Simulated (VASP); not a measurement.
# MgO (Fm-3m) in VASP: vibrations by perturbation theory with RPBE

Aim: the vibrations by perturbation theory of MgO with RPBE.

Program: VASP 6.6.1. These are calculated values, not measurements. Logs are shortened: lines on timing, memory, paths and dates and some standing lists are left out, and cuts for length are marked.

**1. The cell of the first run**

It takes space group Fm-3m (No. 225, cubic). The conventional cell has a = 4.299 Å, b = 4.299 Å, c = 4.299 Å, α = 90.00°, β = 90.00°, γ = 90.00°. Mg (site symmetry m-3m) has 6 O at 2.15 Å within 2.8 Å. Within 2.8 Å of O (site symmetry m-3m) lie 6 Mg at 2.15 Å.

**2. Vibrations by perturbation theory, RPBE**

The input, INCAR:

```
  PREC = Accurate
  ENCUT = 600
  EDIFF = 1E-8
  ISMEAR = 0
  SIGMA = 0.01
  LREAL = F
  LASPH = T
  NELM = 120
  ALGO = Normal
  ISIF = 2
  LWAVE = F
  LCHARG = F
  GGA = RP
  IBRION = 8
  NSW = 1
  LEPSILON = T
  GGA_COMPAT = F
```

The input, KPOINTS:

```
Automatic mesh
0
Gamma
  8 8 8
```

The input, POSCAR:

```
MgO
1.0
    0.0000000000      2.1494104632      2.1494104632
    2.1494104632      0.0000000000      2.1494104632
    2.1494104632      2.1494104632      0.0000000000
Mg O
1 1
Direct
    0.0000000000      0.0000000000      0.0000000000
    0.5000000000      0.5000000000      0.5000000000
```

Potentials or basis: VASP PAW PBE potentials, release 64 (Mg, O).

Command:

```
$ cat potpaw_PBE.64/Mg/POTCAR potpaw_PBE.64/O/POTCAR > POTCAR
$ mpirun -np 1 vasp_std > vasp.out
```

OUTCAR:

```text
PREC = Accurate
   ENCUT = 600
   EDIFF = 1E-8
   ISMEAR = 0
   LREAL = F
   LASPH = T
   NELM = 120
   ISIF = 2
   GGA = RP
   IBRION = 8
   NSW = 1
   LEPSILON = T

 ion  position               nearest neighbor table
   1  0.000  0.000  0.000-   2 2.15   2 2.15   2 2.15   2 2.15   2 2.15   2 2.15
   2  0.500  0.500  0.500-   1 2.15   1 2.15   1 2.15   1 2.15   1 2.15   1 2.15

  LATTYP: Found a face centered cubic cell.
 ALAT       =     4.2988209264

  Lattice vectors:

 A1 = (   0.0000000000,   2.1494104632,   2.1494104632)
 A2 = (   2.1494104632,   0.0000000000,   2.1494104632)
 A3 = (   2.1494104632,   2.1494104632,   0.0000000000)

Analysis of symmetry for initial positions (statically):
=====================================================================
 Subroutine PRICEL returns:
 Original cell was already a primitive cell.

 Routine SETGRP: Setting up the symmetry group for a
 face centered cubic supercell.

 Subroutine GETGRP returns: Found 48 space group operations
 (whereof 48 operations were pure point group operations)
 out of a pool of 48 trial point group operations.

The static configuration has the point symmetry O_h .

Analysis of symmetry for dynamics (positions and initial velocities):
=====================================================================
 Subroutine PRICEL returns:
 Original cell was already a primitive cell.

 Routine SETGRP: Setting up the symmetry group for a
 face centered cubic supercell.

 Subroutine GETGRP returns: Found 48 space group operations
 (whereof 48 operations were pure point group operations)
 out of a pool of 48 trial point group operations.

The dynamic configuration has the point symmetry O_h .

 Subroutine INISYM returns: Found 48 space group operations
 (whereof 48 operations are pure point group operations),
 and found     1 'primitive' translations

----------------------------------------------------------------------------------------

[... 495 lines left out ...]

 MACROSCOPIC STATIC DIELECTRIC TENSOR (including local field effects in DFT)
 ------------------------------------------------------
           3.195926     0.000000     0.000000
           0.000000     3.195926    -0.000000
           0.000000     0.000000     3.195926
 ------------------------------------------------------

 PIEZOELECTRIC TENSOR (including local field effects)  for field in x, y, z        (e  Angst)
          XX          YY          ZZ          XY          YZ          ZX
  --------------------------------------------------------------------------------
  x     0.00000     0.00000     0.00000     0.00000     0.00000     0.00000
  y     0.00000     0.00000     0.00000     0.00000     0.00000     0.00000
  z     0.00000     0.00000     0.00000     0.00000     0.00000     0.00000

 PIEZOELECTRIC TENSOR (including local field effects)  for field in x, y, z        (C/m^2)
          XX          YY          ZZ          XY          YZ          ZX
  --------------------------------------------------------------------------------
  x     0.00000     0.00000     0.00000     0.00000     0.00000     0.00000
  y     0.00000     0.00000     0.00000     0.00000     0.00000     0.00000
  z     0.00000     0.00000     0.00000     0.00000     0.00000     0.00000

 BORN EFFECTIVE CHARGES (including local field effects) (in |e|, cummulative output)
 ---------------------------------------------------------------------------------
 ion    1
    1     1.99693    -0.00000    -0.00000
    2     0.00000     1.99693    -0.00000
    3    -0.00000     0.00000     1.99693
 ion    2
    1    -1.99693     0.00000     0.00000
    2    -0.00000    -1.99693     0.00000
    3     0.00000    -0.00000    -1.99693

 INTERNAL STRAIN TENSOR FOR ION    2 for displacements in x,y,z  (eV/Angst):
          X           Y           Z          XY          YZ          ZX
  --------------------------------------------------------------------------------
  x     0.00000     0.00000     0.00000     0.00000     0.00000     0.00000
  y     0.00000     0.00000     0.00000     0.00000     0.00000     0.00000
  z     0.00000     0.00000     0.00000     0.00000     0.00000     0.00000

 SECOND DERIVATIVES (NOT SYMMETRIZED)
 ------------------------------------
               1X          1Y          1Z          2X          2Y          2Z
  1X    -4.252188    0.000000    0.000000    4.252188    0.000000    0.000000
  1Y     0.000000   -4.252188    0.000000    0.000000    4.252188    0.000000
  1Z     0.000000    0.000000   -4.252188    0.000000    0.000000    4.252188
  2X     4.240581    0.000000    0.000000   -4.240581    0.000000    0.000000
  2Y     0.000000    4.240581    0.000000    0.000000   -4.240581    0.000000
  2Z     0.000000    0.000000    4.240581    0.000000    0.000000   -4.240581

 Eigenvectors and eigenvalues of the dynamical matrix
 ----------------------------------------------------

   1 f  =   10.369814 THz    65.155465 2PiTHz  345.899772 cm-1    42.886087 meV
             X         Y         Z           dx          dy          dz
      0.000000  0.000000  0.000000     0.000000   -0.630577   -0.000000
      2.149410  2.149410  2.149410     0.000000    0.776126    0.000000
[... 21 lines left out ...]
   6 f/i=    0.006936 THz     0.043582 2PiTHz    0.231369 cm-1     0.028686 meV
             X         Y         Z           dx          dy          dz
      0.000000  0.000000  0.000000     0.702430    0.326575   -0.048094
      2.149410  2.149410  2.149410     0.570701    0.265332   -0.039075

--------------------------------------------------------------------------------------------------------

 MACROSCOPIC STATIC DIELECTRIC TENSOR IONIC CONTRIBUTION
 ------------------------------------------------------
           8.556223     0.000000    -0.000000
           0.000000     8.556223    -0.000000
          -0.000000    -0.000000     8.556223
 ------------------------------------------------------

 ELASTIC MODULI CONTR FROM IONIC RELAXATION (kBar)
 Direction    XX          YY          ZZ          XY          YZ          ZX
 --------------------------------------------------------------------------------
 XX           0.0000      0.0000      0.0000      0.0000      0.0000      0.0000
 YY           0.0000      0.0000      0.0000      0.0000      0.0000      0.0000
 ZZ           0.0000      0.0000      0.0000      0.0000      0.0000      0.0000
 XY           0.0000      0.0000      0.0000      0.0000      0.0000      0.0000
 YZ           0.0000      0.0000      0.0000      0.0000      0.0000      0.0000
 ZX           0.0000      0.0000      0.0000      0.0000      0.0000      0.0000
 --------------------------------------------------------------------------------

 PIEZOELECTRIC TENSOR IONIC CONTR  for field in x, y, z        (C/m^2)
          XX          YY          ZZ          XY          YZ          ZX
  --------------------------------------------------------------------------------
  x     0.00000     0.00000     0.00000     0.00000     0.00000     0.00000
  y     0.00000     0.00000     0.00000     0.00000     0.00000     0.00000
  z     0.00000     0.00000     0.00000     0.00000     0.00000     0.00000
```

OSZICAR:

```text
N       E                     dE             d eps       ncg     rms          rms(c)
DAV:   1     0.224304411678E+02    0.22430E+02   -0.50232E+03   520   0.989E+02
DAV:   2    -0.121338668817E+02   -0.34564E+02   -0.32722E+02   536   0.157E+02
DAV:   3    -0.127899957367E+02   -0.65613E+00   -0.65613E+00   648   0.251E+01
DAV:   4    -0.127910722305E+02   -0.10765E-02   -0.10765E-02   616   0.985E-01
[... 135 lines left out ...]
RMM:   7    -0.360230076562E+00    0.11106E-04   -0.45364E-08  1535   0.260E-03    0.140E-04
RMM:   8    -0.360230015342E+00    0.61220E-07   -0.77431E-10  1516   0.151E-04    0.425E-05
RMM:   9    -0.360230291743E+00   -0.27640E-06   -0.47504E-10  1580   0.139E-04    0.576E-06
RMM:  10    -0.360230218738E+00    0.73005E-07   -0.65794E-10  1487   0.195E-05    0.239E-06
RMM:  11    -0.360230213558E+00    0.51793E-08   -0.36975E-10  1406   0.143E-05    0.301E-07
 Linear response finished
```

Run time: 92 s. Hardware: 1 thread of Intel Xeon (Emerald Rapids), shared host; peak memory 0.18 GiB.

Results:

| Quantity | Value |
| --- | --- |
| Electronic dielectric tensor (diagonal) | 3.20 |
| Born charges (mean of the diagonal) | Mg +2.00; O -2.00 e |
| Highest phonon frequency at Γ, LO-TO splitting left out | 346 cm⁻¹ |

Phonon frequencies in cm⁻¹ (negative: imaginary):
| q point | frequencies |
| --- | --- |
| (0.000, 0.000, 0.000) | 0 0 0 346 346 346 |

Electronic dielectric tensor:
```
3.20 0.00 0.00
0.00 3.20 0.00
0.00 0.00 3.20
```

Born effective charge tensors (e):
atom 1, Mg
```
2.00 0.00 0.00
0.00 2.00 0.00
0.00 0.00 2.00
```
atom 2, O
```
-2.00  0.00  0.00
 0.00 -2.00  0.00
 0.00  0.00 -2.00
```

Caveat: the cell stands under pressure or tension, which shifts response properties.
